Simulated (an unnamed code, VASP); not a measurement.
# Two plane-wave programs on Si3Sn

File POSCAR:

```
Si3Sn
1.0
    4.0376389216      0.0000000000      0.0000000000
    0.0000000000      4.0376389216      0.0000000000
    0.0000000000      0.0000000000      5.7486207076
Si Sn
3 1
Direct
    0.5000000000      0.0000000000      0.7746010647
    0.5000000000      0.5000000000      0.0000000000
    0.0000000000      0.5000000000      0.2253989353
    0.0000000000      0.0000000000      0.5000000000
```

The input INCAR.step1:

```
PREC = Accurate
ENCUT = 520
EDIFF = 1E-5
ISMEAR = 0
SIGMA = 0.01
LREAL = F
LASPH = T
NELM = 60
ALGO = Normal
ISIF = 2
LWAVE = T
LCHARG = F
GGA = PE
NBANDS = 21
```

Contents of INCAR.step2:

```
PREC = Accurate
ENCUT = 520
EDIFF = 1E-7
ISMEAR = 0
SIGMA = 0.01
LREAL = F
LASPH = T
NELM = 60
ALGO = Normal
ISIF = 2
LWAVE = F
LCHARG = F
GGA = PE
LHFCALC = T
HFSCREEN = 0.2079
PRECFOCK = Normal
ISTART = 1
NBANDS = 21
```

Contents of KPOINTS:

```
regular mesh
0
Gamma
  4 4 4
```

Input for the unnamed code:

```yaml
crystal:
  lattice:
    - [4.0376389216, 0.0, 0.0]
    - [0.0, 4.0376389216, 0.0]
    - [0.0, 0.0, 5.7486207076]
  atoms:
    - { symbol: Si, position: [0.5, 0.0, 0.7746010647] }
    - { symbol: Si, position: [0.5, 0.5, 0.0] }
    - { symbol: Si, position: [0.0, 0.5, 0.2253989353] }
    - { symbol: Sn, position: [0.0, 0.0, 0.5] }
kpoints:
  mp_grid: { grid: [4, 4, 4] }
  band_path:
    path:
      - [0.0, 0.0, 0.0]
      - [0.0, 0.5, 0.0]
      - [0.5, 0.5, 0.0]
      - [0.0, 0.0, 0.5]
      - [0.0, 0.5, 0.5]
      - [0.5, 0.5, 0.5]
    npoints: 1
hamiltonian:
  xc: hse06
scf:
  occupations: { method: fixed }
  n_extra_bands: 5
output:
  forces: true
  stress: true
  eigenvalues: true
```

Alike in both runs: task single point; functional HSE06; k mesh 4 × 4 × 4; no spin polarisation.

|  | VASP | unnamed code |
| --- | --- | --- |
| version | VASP 6.6.1 | unnamed code |
| potentials or method | VASP PAW PBE potentials, release 64 (Si, Sn_d) | plane waves, PAW |
| plane-wave cutoff (eV) | 520 | 420 |
| occupations | gaussian, width 0.01 eV | fixed |
| valence electrons in the cell | 26 | 26 |

VASP gave:

```
gap on the k mesh at the Fermi level (eV)                     : 0.76
pressure (GPa)                                                : -0.4
traceless stress, the component that is largest in VASP (GPa) : -0.59
```

Q: Estimate the unnamed code's values.

A: gap on the k mesh at the Fermi level (eV): 0.76; pressure (GPa): -0.2; traceless stress, the component that is largest in VASP (GPa): -0.60.

The unnamed code's warnings: stress exchange threshold loose, stress scf threshold loose.

Cost of the runs:

- unnamed code: 67 s of wall time on 2 threads (processor not recorded), started by `dft run input.yaml --threads 2 --pin off --max-ram 2211MiB --backend cpu --events-out ev --progress --plain --runs-dir out`.

Each run was timed once on a host shared with other jobs, which can slow it. A time includes anything else that the run computed. The unnamed code was a development build.
